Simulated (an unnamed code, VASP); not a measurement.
## TiSe in VASP and in the unnamed code

```
Ti Se
1.0
     3.30148    0.00000    0.00000
     0.00000    3.30148    0.00000
     0.00000    0.00000    3.30148
Ti Se
1 1
Cartesian
  0.0000 0.0000 0.0000
  1.6507 1.6507 1.6507
```

Change from the starting cell: species swapped into the InRh type (Pm-3m, No. 221).

Alike in both runs: task relaxation of cell and atoms; functional PBE; k mesh 6 × 6 × 6; occupations gaussian, width 0.1 eV; collinear spin.

|  | VASP | unnamed code |
| --- | --- | --- |
| version | VASP 6.6.1 | unnamed code |
| potentials or method | VASP PAW PBE potentials, release 64 (Ti_sv, Se), cutoff 600 eV | scalar-relativistic, plane waves, PAW |
| valence electrons in the cell | 18 | 28 |

The unnamed code gave:

- gap on the k mesh at the Fermi level, each at its own relaxed structure (eV): none
- net moment per atom (μB): 0.00
- relaxed volume (Å³/atom): 16.46
- relaxed length of the cell vector where the two differ most (Å): 3.205

Q: Which values does VASP return?

A: gap on the k mesh at the Fermi level, each at its own relaxed structure (eV): none; net moment per atom (μB): 0.00; relaxed volume (Å³/atom): 16.48; relaxed length of the cell vector where the two differ most (Å): 3.206.

A gap of «none» marks a metal or a gap that the smearing closes. VASP's potentials hold 18 valence electrons a cell and the unnamed code's 28, so a difference there can come from the potentials and not from the codes. The unnamed code's warnings: seeded moment not kept.

Cost of the runs:

- unnamed code: 13 s of wall time on 1 thread of an Arm Neoverse V1, started by `dft run input.yaml --threads 1 --pin off --max-ram 2048MiB --backend cpu --events-out ev --progress --plain --runs-dir out`.

Each run was timed once on a shared host, so it is rough. The unnamed code's time covers its whole relaxation, of 5 steps. The unnamed code was a development build. These times show the scale of the cost.
